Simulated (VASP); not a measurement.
# Si4Te in VASP: notebook

Si4Te is run at these levels: PBE; tasks: relaxation of cell and atoms, single point.

Program: VASP 6.6.1. These are calculated values, not measurements. Logs are shortened: lines on timing, memory, paths and dates and some standing lists are left out, and cuts for length are marked.

## (1) The cell of the first run

Symmetry: Im-3m, No. 229, cubic system. Conventional cell: a = 6.299 Å, b = 6.299 Å, c = 6.299 Å, α = 90.00°, β = 90.00°, γ = 90.00°. Si (site symmetry -3m) has 2 Te at 2.73 Å and 6 Si at 3.15 Å within 3.6 Å. Te (site symmetry m-3m) has 8 Si at 2.73 Å within 3.6 Å.

The cell was generated, and may not be a known phase.

## (2) Relaxation of cell and atoms, PBE

The input, INCAR:

```
SYSTEM = Si4Te
PREC = Accurate
ENCUT = 500
EDIFF = 1E-7
ISMEAR = 0
SIGMA = 0.1
LREAL = .FALSE.
LASPH = .TRUE.
NELM = 120
ALGO = Normal
ISIF = 3
LWAVE = .FALSE.
LCHARG = .FALSE.
GGA = PE
IBRION = 2
NSW = 100
EDIFFG = -0.01
GGA_COMPAT = .FALSE.
NELMIN = 4
```

The input, KPOINTS:

```
regular mesh
0
G
  8 8 8
  0 0 0
```

The input, POSCAR:

```
Si4Te
1.0
   -3.1495644854      3.1495644854      3.1495644854
    3.1495644854     -3.1495644854      3.1495644854
    3.1495644854      3.1495644854     -3.1495644854
Si Te
4 1
Direct
    0.5000000000      0.5000000000      0.5000000000
    0.5000000000      0.0000000000      0.0000000000
    0.0000000000      0.0000000000      0.5000000000
    0.0000000000      0.5000000000      0.0000000000
    0.0000000000      0.0000000000      0.0000000000
```

Potentials or basis: VASP PAW PBE potentials, release 64 (Si, Te).

Run with:

```bash
$ cat potpaw_PBE.64/Si/POTCAR potpaw_PBE.64/Te/POTCAR > POTCAR
$ mpirun -np 1 vasp_std > vasp.out
```

OUTCAR:

```text
SYSTEM = Si4Te
   PREC = Accurate
   ENCUT = 500
   EDIFF = 1E-7
   ISMEAR = 0
   LREAL = .FALSE.
   LASPH = .TRUE.
   NELM = 120
   ISIF = 3
   GGA = PE
   IBRION = 2
   NSW = 100
   EDIFFG = -0.01
   NELMIN = 4

 ion  position               nearest neighbor table
   1  0.500  0.500  0.500-   5 2.73   5 2.73
   2  0.500  0.000  0.000-   5 2.73   5 2.73
   3  0.000  0.000  0.500-   5 2.73   5 2.73
   4  0.000  0.500  0.000-   5 2.73   5 2.73
   5  0.000  0.000  0.000-   1 2.73   2 2.73   3 2.73   4 2.73   3 2.73   4 2.73   2 2.73   1 2.73

  LATTYP: Found a body centered cubic cell.
 ALAT       =     6.2991289708

  Lattice vectors:

 A1 = (  -3.1495644854,   3.1495644854,   3.1495644854)
 A2 = (   3.1495644854,  -3.1495644854,   3.1495644854)
 A3 = (   3.1495644854,   3.1495644854,  -3.1495644854)

Analysis of symmetry for initial positions (statically):
=====================================================================
 Subroutine PRICEL returns:
 Original cell was already a primitive cell.

 Routine SETGRP: Setting up the symmetry group for a
 body centered cubic supercell.

 Subroutine GETGRP returns: Found 48 space group operations
 (whereof 48 operations were pure point group operations)
 out of a pool of 48 trial point group operations.

The static configuration has the point symmetry O_h .

Analysis of symmetry for dynamics (positions and initial velocities):
=====================================================================
 Subroutine PRICEL returns:
 Original cell was already a primitive cell.

 Routine SETGRP: Setting up the symmetry group for a
 body centered cubic supercell.

 Subroutine GETGRP returns: Found 48 space group operations
 (whereof 48 operations were pure point group operations)
 out of a pool of 48 trial point group operations.

The dynamic configuration has the point symmetry O_h .

 Subroutine INISYM returns: Found 48 space group operations
 (whereof 48 operations are pure point group operations),
 and found     1 'primitive' translations

----------------------------------------------------------------------------------------

                                     Primitive cell

  volume of cell :     124.9717

  direct lattice vectors                    reciprocal lattice vectors
    -3.149564485  3.149564485  3.149564485     0.000000000  0.158752108  0.158752108
     3.149564485 -3.149564485  3.149564485     0.158752108  0.000000000  0.158752108
     3.149564485  3.149564485 -3.149564485     0.158752108  0.158752108  0.000000000

  length of vectors
     5.455205710  5.455205710  5.455205710     0.224509384  0.224509384  0.224509384

  position of ions in fractional coordinates (direct lattice)
     0.500000000  0.500000000  0.500000000
     0.500000000  0.000000000  0.000000000
     0.000000000  0.000000000  0.500000000
     0.000000000  0.500000000  0.000000000
     0.000000000  0.000000000  0.000000000

  ion indices of the primitive-cell ions
   primitive index   ion index
                 1           1
                 2           2
                 3           3
                 4           4
                 5           5

----------------------------------------------------------------------------------------

 KPOINTS: regular mesh

Automatic generation of k-mesh.
 Grid dimensions read from file:
[... 81 lines left out ...]
   EFERMI_NEDOS =   21; number of points for ismear=-14 and -15
   IALGO  =     38    algorithm
   IMIX   =      4    mixing-type and parameters
     AMIX     =   0.40;   BMIX     =  1.00
     AMIX_MAG =   1.60;   BMIX_MAG =  1.00
  volume/ion in A,a.u.               =      24.99       168.67
  Fermi-wavevector in a.u.,A,eV,Ry     =   0.917512  1.733847 11.453776  0.841829
  Thomas-Fermi vector in A             =   2.042490
   LORBIT       =      0    0 simple, 1 ext, 2 COOP (PROOUT), +10 PAW based schemes
   GGA     = PE    functional components
   LHFCALC =     F    Hartree Fock is set to
   AEXX    =    0.0000 exact exchange contribution
   IVDW    =     0    specifies the selected vdW correction
   LEPSILON=     F    determine dielectric tensor
   LRPA    =     F    only Hartree local field effects (RPA)
 conjugate gradient relaxation of ions
 non-spin polarized calculation
 Gauss-broadening in eV      SIGMA  =   0.10
  energy-cutoff  :      500.00
  volume of cell :      124.97
 maximum number of plane-waves:      3252
   NGX = 19   NGY = 19   NGZ = 19

--------------------------------------- Ionic step        1  -------------------------------------------

 number of electron      22.0000002 magnetization

 Free energy of the ion-electron system (eV)
  ---------------------------------------------------
  ext. energy  EPLUGINS =         0.00000000
  ---------------------------------------------------
  free energy    TOTEN  =       -18.83191681 eV

  energy without entropy =      -18.82331228  energy(sigma->0) =      -18.82761454

------------------------ aborting loop because EDIFF is reached ----------------------------------------

  FORCE on cell =-STRESS in cart. coord.  units (eV):
  Direction    XX          YY          ZZ          XY          YZ          ZX
  --------------------------------------------------------------------------------------
  -------------------------------------------------------------------------------------
  Total       -0.8610164     -0.8610164     -0.8610164     -0.0000000     -0.0000000     -0.0000000
  in kB      -11.0385113    -11.0385113    -11.0385113     -0.0000000     -0.0000000     -0.0000000
  external PRESSURE =     -11.0385113 kB  Pullay stress =       0.0000000 kB

 VOLUME and BASIS-vectors are now :
 -----------------------------------------------------------------------------
  energy-cutoff  :      500.00
  volume of cell :      124.97
      direct lattice vectors                 reciprocal lattice vectors
    -3.149564485  3.149564485  3.149564485     0.000000000  0.158752108  0.158752108
     3.149564485 -3.149564485  3.149564485     0.158752108  0.000000000  0.158752108
     3.149564485  3.149564485 -3.149564485     0.158752108  0.158752108  0.000000000

 POSITION                                       TOTAL-FORCE (eV/Angst)
 -----------------------------------------------------------------------------------
      1.57478      1.57478      1.57478         0.000000      0.000000      0.000000
     -1.57478      1.57478      1.57478         0.000000      0.000000     -0.000000
      1.57478      1.57478     -1.57478        -0.000000     -0.000000     -0.000000
      1.57478     -1.57478      1.57478         0.000000     -0.000000      0.000000
      0.00000      0.00000      0.00000        -0.000000      0.000000     -0.000000
 -----------------------------------------------------------------------------------
    total drift:                                0.000000     -0.000000      0.000000

  FREE ENERGIE OF THE ION-ELECTRON SYSTEM (eV)
  ---------------------------------------------------
  free  energy   TOTEN  =       -18.8319168068 eV

  energy  without entropy=      -18.8233122774  energy(sigma->0) =      -18.82761454

--------------------------------------- Ionic step        2  -------------------------------------------

 number of electron      22.0000001 magnetization

 Free energy of the ion-electron system (eV)
  ---------------------------------------------------
  ext. energy  EPLUGINS =         0.00000000
  ---------------------------------------------------
  free energy    TOTEN  =       -18.84242003 eV

  energy without entropy =      -18.83359771  energy(sigma->0) =      -18.83800887

 E-fermi :   5.4475     XC(G=0):  -9.2474

 val. band max:        5.4134577737   @ k =  -0.3750   0.3750   0.3750
 cond. band min:       5.5075351376   @ k =   0.2500   0.2500   0.1250
 fundamental gap:      0.0940773639
 Fermi energy:         5.4475385082

 k-point     1 :       0.0000    0.0000    0.0000
  band No.  band energies     occupation
      1      -8.4519      2.00000
      2      -1.0969      2.00000
      3      -0.6527      2.00000
      4      -0.6527      2.00000
      5      -0.6527      2.00000
      6      -0.2803      2.00000
      7      -0.2803      2.00000
      8      -0.2803      2.00000
      9       3.5385      2.00000
     10       3.5385      2.00000
     11       3.5385      2.00000
     12       7.6059      0.00000
     13       7.6059      0.00000
     14       8.1190      0.00000
[... 401 lines left out ...]
      2      -3.4568      2.00000
      3      -2.9580      2.00000
      4      -2.6936      2.00000
      5       0.6885      2.00000
      6       1.9097      2.00000
      7       2.1652      2.00000
      8       2.8757      2.00000
      9       3.0044      2.00000
     10       3.7352      2.00000
     11       5.9126      0.00000
     12       6.3008      0.00000
     13       6.7921      0.00000
     14       7.6746      0.00000
     15       8.2272      0.00000

 [... further k-points ...]

------------------------ aborting loop because EDIFF is reached ----------------------------------------

  FORCE on cell =-STRESS in cart. coord.  units (eV):
  Direction    XX          YY          ZZ          XY          YZ          ZX
  --------------------------------------------------------------------------------------
  -------------------------------------------------------------------------------------
  Total        0.0324222      0.0324222      0.0324222     -0.0000000     -0.0000000      0.0000000
  in kB        0.4261971      0.4261971      0.4261971     -0.0000000     -0.0000000      0.0000000
  external PRESSURE =       0.4261971 kB  Pullay stress =       0.0000000 kB

 VOLUME and BASIS-vectors are now :
 -----------------------------------------------------------------------------
  energy-cutoff  :      500.00
  volume of cell :      121.88
      direct lattice vectors                 reciprocal lattice vectors
    -3.123399342  3.123399342  3.123399342     0.000000000  0.160081996  0.160081996
     3.123399342 -3.123399342  3.123399342     0.160081996  0.000000000  0.160081996
     3.123399342  3.123399342 -3.123399342     0.160081996  0.160081996  0.000000000

 POSITION                                       TOTAL-FORCE (eV/Angst)
 -----------------------------------------------------------------------------------
      1.56170      1.56170      1.56170        -0.000000     -0.000000      0.000000
      1.56170     -1.56170      4.68510        -0.000000     -0.000000     -0.000000
      1.56170      1.56170      4.68510         0.000000      0.000000     -0.000000
      1.56170     -1.56170      1.56170         0.000000      0.000000      0.000000
      3.12340     -3.12340      3.12340        -0.000000     -0.000000     -0.000000
 -----------------------------------------------------------------------------------
    total drift:                               -0.000000     -0.000000      0.000000

  FREE ENERGIE OF THE ION-ELECTRON SYSTEM (eV)
  ---------------------------------------------------
  free  energy   TOTEN  =       -18.8424200335 eV

  energy  without entropy=      -18.8335977092  energy(sigma->0) =      -18.83800887

 reached required accuracy - stopping structural energy minimisation
```

It took 2 min on 1 thread of Intel Xeon (Emerald Rapids), shared host; peak memory 0.27 GiB.

What came out:

```
Free energy                           : -18.8424 eV
Relaxed volume                        : 24.38 Å³/atom
Relaxed cell                          : a = 5.410 Å, b = 5.410 Å, c = 5.410 Å, α = 109.47°, β = 109.47°, γ = 109.47°
Space group after relaxing (to 0.1 Å) : Im-3m (No. 229)
Energy gained by relaxing             : 2.1 meV/atom
Ionic steps                           : 2
Pressure after relaxing               : 0.0 GPa
Band gap on the k mesh                : zero (bands 11 and 12 overlap by 1.34 eV)
```

Step by step:
| step | energy change (eV) | largest force (eV/Å) | pressure (GPa) | volume (Å³) |
| --- | --- | --- | --- | --- |
| 1 | 0.0000 | 0.0000 | -1.10 | 124.97 |
| 2 | -0.0105 | 0.0000 | 0.04 | 121.88 |

Final structure:
```cif
data_structure
_symmetry_space_group_name_H-M 'P 1'
_symmetry_Int_Tables_number 1
_cell_length_a 5.4099
_cell_length_b 5.4099
_cell_length_c 5.4099
_cell_angle_alpha 109.471
_cell_angle_beta 109.471
_cell_angle_gamma 109.471
_cell_volume 121.88
loop_
_atom_site_label
_atom_site_type_symbol
_atom_site_fract_x
_atom_site_fract_y
_atom_site_fract_z
_atom_site_occupancy
Si1 Si 0.50000 0.50000 0.50000 1
Si2 Si 0.50000 0.00000 0.00000 1
Si3 Si 0.00000 0.00000 0.50000 1
Si4 Si 0.00000 0.50000 0.00000 1
Te1 Te 0.00000 0.00000 0.00000 1
```

Caveat: spin-orbit coupling is left out, which moves the levels of the heavy elements.

## (3) Single point, PBE

The input, INCAR:

```
ALGO = Normal ; EDIFF = 1E-6
ENCUT = 500 ; GGA = PE
GGA_COMPAT = False ; ISIF = 2
ISMEAR = 0 ; LASPH = True
LCHARG = False ; LREAL = False
LWAVE = False ; NBANDS = 19
NELM = 120 ; PREC = Accurate
SIGMA = 0.1
```

The input, KPOINTS:

```
k-points
0
Gamma
  4 4 4
```

The input, POSCAR:

```
Si4Te
1.0
   -3.1495644854      3.1495644854      3.1495644854
    3.1495644854     -3.1495644854      3.1495644854
    3.1495644854      3.1495644854     -3.1495644854
Si Te
4 1
Direct
    0.4964489875      0.4964489875      0.4964489875
    0.5035510125      0.0000000000      0.0000000000
    0.0000000000      0.0000000000      0.5035510125
    0.0000000000      0.5035510125      0.0000000000
    0.0000000000      0.0000000000      0.0000000000
```

Potentials or basis: VASP PAW PBE potentials, release 64 (Si, Te).

Run with:

```bash
$ cat potpaw_PBE.64/Si/POTCAR potpaw_PBE.64/Te/POTCAR > POTCAR
$ mpirun -np 1 vasp_std > vasp.out
```

Wall time 17 s (1 thread of Intel Xeon 8481C, shared host); peak memory 0.24 GiB.

The run converged. Its results:

```yaml
Free_energy: -18.4857 eV
Pressure: 0.1 GPa
Largest_force: 0.039 eV/Å
Band_gap_on_the_k_mesh: zero (bands 11 and 12 overlap by 0.65 eV)
```

Forces on the atoms (eV/Å):
```
Si   0.023  0.023  0.023
Si   0.023 -0.023 -0.023
Si  -0.023 -0.023  0.023
Si  -0.023  0.023 -0.023
Te   0.000  0.000  0.000
```

Levels at points of the mesh, in eV from the Fermi level:
```
           k point  band 7  band 8  band 9  band 10  band 11  band 12  band 13  band 14  band 15  band 16
(0.00, 0.00, 0.00)   -5.67   -5.67   -1.82    -1.82    -1.82     2.29     2.29     2.65     2.65     2.65
(0.50, 0.00, 0.00)   -1.52   -1.29   -1.21    -0.45    -0.45     0.03     0.42     1.08     1.28     2.12
(0.50, 0.50, 0.50)   -3.27   -1.05   -1.05    -1.05    -0.20    -0.20    -0.20     1.77     4.06     4.06
```

Caveat: spin-orbit coupling is left out, which moves the levels of the heavy elements.

The gap in the log of VASP goes by the Fermi energy; the results here count the filled bands.